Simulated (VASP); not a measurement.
# AlN (P6_3mc) in VASP: notebook, part 2 of 2

VASP 6.6.1. Earlier steps stand in the parts before.

## Step 5: Single point, PBEsol

INCAR

```
PREC     = Accurate       # precision mode
ENCUT    = 600            # plane-wave cutoff, eV
EDIFF    = 1E-6           # SCF threshold, eV
ISMEAR   = 0              # smearing method
SIGMA    = 0.1            # smearing width, eV
LREAL    = F              # projectors in reciprocal space
LASPH    = T              # aspherical terms in the spheres
NELM     = 120            # most SCF steps
ALGO     = Normal         # electronic algorithm
ISIF     = 2              # what is computed and relaxed
LWAVE    = F              # write WAVECAR
LCHARG   = F              # write CHGCAR
GGA      = PS             # functional
NBANDS   = 16             # bands
GGA_COMPAT= F
```

KPOINTS

```
Automatic mesh
0
Gamma
  6 6 4
```

POSCAR

```
AlN
1.0
    3.1056969700      0.0000000000      0.0000000000
   -1.5528484900      2.6896124800      0.0000000000
    0.0000000000      0.0000000000      5.0044531200
Al N
2 2
Direct
    0.3333333300      0.6666666700      0.0000000000
    0.6666666700      0.3333333300      0.5000000000
    0.3333333300      0.6666666700      0.3750000000
    0.6666666700      0.3333333300      0.8750000000
```

Potentials or basis: VASP PAW PBE potentials, release 64 (Al, N).

Command:

```bash
cat potpaw_PBE.64/Al/POTCAR potpaw_PBE.64/N/POTCAR > POTCAR
mpirun -np 1 vasp_std > vasp.out
```

OUTCAR:

```text
PREC = Accurate
   ENCUT = 600
   EDIFF = 1E-6
   ISMEAR = 0
   LREAL = F
   LASPH = T
   NELM = 120
   ISIF = 2
   GGA = PS

 ion  position               nearest neighbor table
   1  0.333  0.667  0.000-   3 1.88   4 1.90   4 1.90   4 1.90   2 3.08   2 3.08   2 3.08   2 3.08
                             2 3.08   2 3.08
   2  0.667  0.333  0.500-   4 1.88   3 1.90   3 1.90   3 1.90   1 3.08   1 3.08   1 3.08   1 3.08
                             1 3.08   1 3.08
   3  0.333  0.667  0.375-   1 1.88   2 1.90   2 1.90   2 1.90
   4  0.667  0.333  0.875-   2 1.88   1 1.90   1 1.90   1 1.90

  LATTYP: Found a hexagonal cell.
 ALAT       =     3.1056969700
 C/A-ratio  =     1.6113784340

  Lattice vectors:

 A1 = (   3.1056969700,   0.0000000000,   0.0000000000)
 A2 = (  -1.5528484900,   2.6896124800,   0.0000000000)
 A3 = (   0.0000000000,   0.0000000000,   5.0044531200)

Analysis of symmetry for initial positions (statically):
=====================================================================
 Subroutine PRICEL returns:
 Original cell was already a primitive cell.

 Routine SETGRP: Setting up the symmetry group for a
 hexagonal supercell.

 Subroutine GETGRP returns: Found 12 space group operations
 (whereof  6 operations were pure point group operations)
 out of a pool of 24 trial point group operations.

The static configuration has the point symmetry C_3v.
 The point group associated with its full space group is C_6v.

Analysis of symmetry for dynamics (positions and initial velocities):
=====================================================================
 Subroutine PRICEL returns:
 Original cell was already a primitive cell.

 Routine SETGRP: Setting up the symmetry group for a
 hexagonal supercell.

 Subroutine GETGRP returns: Found 12 space group operations
 (whereof  6 operations were pure point group operations)
 out of a pool of 24 trial point group operations.

The dynamic configuration has the point symmetry C_3v.
 The point group associated with its full space group is C_6v.

 Subroutine INISYM returns: Found 12 space group operations
 (whereof  6 operations are pure point group operations),
 and found     1 'primitive' translations

----------------------------------------------------------------------------------------

                                     Primitive cell

  volume of cell :      41.8028

  direct lattice vectors                    reciprocal lattice vectors
     3.105696970  0.000000000  0.000000000     0.321988916  0.185900387  0.000000000
    -1.552848490  2.689612480  0.000000000     0.000000000  0.371800773  0.000000000
     0.000000000  0.000000000  5.004453120     0.000000000  0.000000000  0.199822034

  length of vectors
     3.105696970  3.105696979  5.004453120     0.371800774  0.371800773  0.199822034

  position of ions in fractional coordinates (direct lattice)
     0.333333330  0.666666670  0.000000000
     0.666666670  0.333333330  0.500000000
     0.333333330  0.666666670  0.375000000
     0.666666670  0.333333330  0.875000000

  ion indices of the primitive-cell ions
[... 28 lines left out ...]
 ===========================================

 Found     21 irreducible k-points:

 Following reciprocal coordinates:
            Coordinates               Weight
  0.000000  0.000000  0.000000      1.000000
  0.166667  0.000000  0.000000      6.000000
  0.333333 -0.000000  0.000000      6.000000
  0.500000  0.000000  0.000000      3.000000
  0.166667  0.166667  0.000000      6.000000
  0.333333  0.166667  0.000000     12.000000
[... 13 lines left out ...]
  0.333333  0.166667  0.500000     12.000000
  0.333333  0.333333  0.500000      2.000000
   k-points           NKPTS =     21   k-points in BZ     NKDIM =     21   number of bands    NBANDS=     16
   number of dos      NEDOS =    301   number of ions     NIONS =      4
   total plane-waves  NPLWV =  31360
   dimension x,y,z NGX =    28 NGY =   28 NGZ =   40
   dimension x,y,z NGXF=    56 NGYF=   56 NGZF=   80
   ions per type =               2   2
   NGX,Y,Z   is equivalent  to a cutoff of  14.99, 14.99, 13.29 a.u.
   NGXF,Y,Z  is equivalent  to a cutoff of  29.98, 29.98, 26.58 a.u.
 SYSTEM =  unknown system
   PREC   = accura    normal or accurate (medium, high low for compatibility)
   ISTART =      0    job   : 0-new  1-cont  2-samecut
   ICHARG =      2    charge: 1-file 2-atom 10-const
   ISPIN  =      1    spin polarized calculation?
   LNONCOLLINEAR =      F non collinear calculations
   LSORBIT =      F    spin-orbit coupling
   LASPH  =      T    aspherical Exc in radial PAW
   ENCUT  =  600.0 eV  44.10 Ry    6.64 a.u.   6.20  6.20 10.00*2*pi/ulx,y,z
   NELM   =    120;   NELMIN=  2; NELMDL= -5     # of ELM steps
   EDIFF  = 0.1E-05   stopping-criterion for ELM
   LREAL  =      F    real-space projection
   EDIFFG = 0.1E-04   stopping-criterion for IOM
   NSW    =      0    number of steps for IOM
   IBRION =     -1    ionic relax: 0-MD 1-quasi-New 2-CG
   NFREE  =      0    steps in history (QN), initial steepest desc. (CG)
   ISIF   =      2    stress and relaxation
   ISYM   =      2    0-nonsym 1-usesym 2-fastsym
   POTIM  = 0.5000    time-step for ionic-motion
   TEBEG  =    0.0;   TEEND  =   0.0 temperature during run
   PSTRESS=    0.0 pullay stress
   NELECT =      16.0000    total number of electrons
   NUPDOWN=      -1.0000    fix difference up-down
   EMIN   =  10.00;   EMAX   =-10.00  energy-range for DOS
   EFERMI =   0.00;   METHOD = LEGACY
   ISMEAR =     0;   SIGMA  =   0.10  broadening in eV -4-tet -1-fermi 0-gaus
   EFERMI_NEDOS =   21; number of points for ismear=-14 and -15
   IALGO  =     38    algorithm
   IMIX   =      4    mixing-type and parameters
     AMIX     =   0.40;   BMIX     =  1.00
     AMIX_MAG =   1.60;   BMIX_MAG =  1.00
  volume/ion in A,a.u.               =      10.45        70.52
  Fermi-wavevector in a.u.,A,eV,Ry     =   1.188629  2.246183 19.222843  1.412839
  Thomas-Fermi vector in A             =   2.324754
   LORBIT       =      0    0 simple, 1 ext, 2 COOP (PROOUT), +10 PAW based schemes
   GGA     = PS    functional components
   LHFCALC =     F    Hartree Fock is set to
   AEXX    =    0.0000 exact exchange contribution
   IVDW    =     0    specifies the selected vdW correction
   LEPSILON=     F    determine dielectric tensor
   LRPA    =     F    only Hartree local field effects (RPA)
 non-spin polarized calculation
 Gauss-broadening in eV      SIGMA  =   0.10
  energy-cutoff  :      600.00
  volume of cell :       41.80
 maximum number of plane-waves:      1412
 NGX is ok and might be reduce to    28
   NGX = 13   NGY = 13   NGZ = 19

 number of electron      16.0000003 magnetization

 Free energy of the ion-electron system (eV)
  ---------------------------------------------------
  ext. energy  EPLUGINS =         0.00000000
  ---------------------------------------------------
  free energy    TOTEN  =       -31.30216011 eV

  energy without entropy =      -31.30216011  energy(sigma->0) =      -31.30216011

 E-fermi :   6.3799     XC(G=0): -11.1043

 val. band max:        5.9270533852   @ k =   0.0000   0.0000   0.0000
 cond. band min:      10.1657528623   @ k =   0.0000   0.0000   0.0000
 fundamental gap:      4.2386994771
 Fermi energy:         6.3798874602

 k-point     1 :       0.0000    0.0000    0.0000
  band No.  band energies     occupation
      1      -9.1058      2.00000
      2      -6.9465      2.00000
      3      -0.0521      2.00000
      4       5.2590      2.00000
      5       5.2590      2.00000
      6       5.8941      2.00000
[... 376 lines left out ...]
      3       1.1969      2.00000
      4       1.1969      2.00000
      5       2.1630      2.00000
      6       2.1630      2.00000
[... 8 lines left out ...]
     15      19.7889      0.00000
     16      19.7889      0.00000

------------------------ aborting loop because EDIFF is reached ----------------------------------------

  FORCE on cell =-STRESS in cart. coord.  units (eV):
  Direction    XX          YY          ZZ          XY          YZ          ZX
  --------------------------------------------------------------------------------------
  -------------------------------------------------------------------------------------
  Total       -0.1334090     -0.1334090      0.4386529      0.0000000     -0.0000000     -0.0000000
  in kB       -5.1131712     -5.1131712     16.8122611      0.0000000     -0.0000000     -0.0000000
  external PRESSURE =       2.1953062 kB  Pullay stress =       0.0000000 kB

 VOLUME and BASIS-vectors are now :
 -----------------------------------------------------------------------------
  energy-cutoff  :      600.00
  volume of cell :       41.80
      direct lattice vectors                 reciprocal lattice vectors
     3.105696970  0.000000000  0.000000000     0.321988916  0.185900387  0.000000000
    -1.552848490  2.689612480  0.000000000     0.000000000  0.371800773  0.000000000
     0.000000000  0.000000000  5.004453120     0.000000000  0.000000000  0.199822034

 POSITION                                       TOTAL-FORCE (eV/Angst)
 -----------------------------------------------------------------------------------
     -0.00000      1.79307      0.00000        -0.000000      0.000000     -0.391818
      1.55285      0.89654      2.50223         0.000000      0.000000     -0.391818
     -0.00000      1.79307      1.87667         0.000000      0.000000      0.391818
      1.55285      0.89654      4.37890        -0.000000     -0.000000      0.391818
 -----------------------------------------------------------------------------------
    total drift:                               -0.000009      0.000005      0.000941

  FREE ENERGIE OF THE ION-ELECTRON SYSTEM (eV)
  ---------------------------------------------------
  free  energy   TOTEN  =       -31.3021601059 eV

  energy  without entropy=      -31.3021601059  energy(sigma->0) =      -31.30216011
```

Run time: 32 s. Hardware: 1 thread of Intel Xeon 8259CL, shared host; peak memory 0.17 GiB.

What came out:

```yaml
Free_energy: -31.3022 eV
Pressure: 0.2 GPa
Largest_force: 0.392 eV/Å
Band_gap_on_the_k_mesh: 4.24 eV, direct
```

Forces in eV/Å, atoms in the order of the input:
```
Al   0.000  0.000 -0.392
Al   0.000  0.000 -0.392
N    0.000  0.000  0.392
N    0.000  0.000  0.392
```

Stress tensor (GPa, compression positive):
```
-0.51  0.00  0.00
 0.00 -0.51  0.00
 0.00  0.00  1.68
```

Caveat: the PAW data sets were made with another functional, which shifts forces and pressure a little. A hybrid or GW would open this gap; PBEsol tends to underestimate it.

## Step 6: The runs side by side

| task | cell | k mesh | cutoff (eV) | smearing | gap on the mesh (eV) | pressure (GPa) |
| --- | --- | --- | --- | --- | --- | --- |
| relaxation of cell and atoms | relaxed from a = 3.106, b = 3.106, c = 5.004 Å, angles 90.0, 90.0, 120.0°, 4 atoms | 9 × 9 × 6 | 600 | gaussian 0.02 eV | 4.12 | 0.0 |
| single point | a = 3.114, b = 3.114, c = 4.984 Å, angles 90.0, 90.0, 120.0°, 4 atoms | 6 × 6 × 4 | 520 | gaussian 0.02 eV | 4.11 | 0.0 |
| single point | a = 3.114, b = 3.114, c = 4.984 Å, angles 90.0, 90.0, 120.0°, 4 atoms | 9 × 9 × 6 | 520 | gaussian 0.02 eV | 4.11 | 0.0 |
| single point | a = 3.106, b = 3.106, c = 5.004 Å, angles 90.0, 90.0, 120.0°, 4 atoms | 6 × 6 × 4 | 600 | gaussian 0.1 eV | 4.24 | 0.2 |

Alike in all rows: level PBEsol; potentials or basis VASP PAW PBE potentials, release 64 (Al, N); no spin polarisation.

Caveats: the PAW data sets were made with another functional, which shifts forces and pressure a little.

Absolute energies hang on the potentials; compare differences alone.
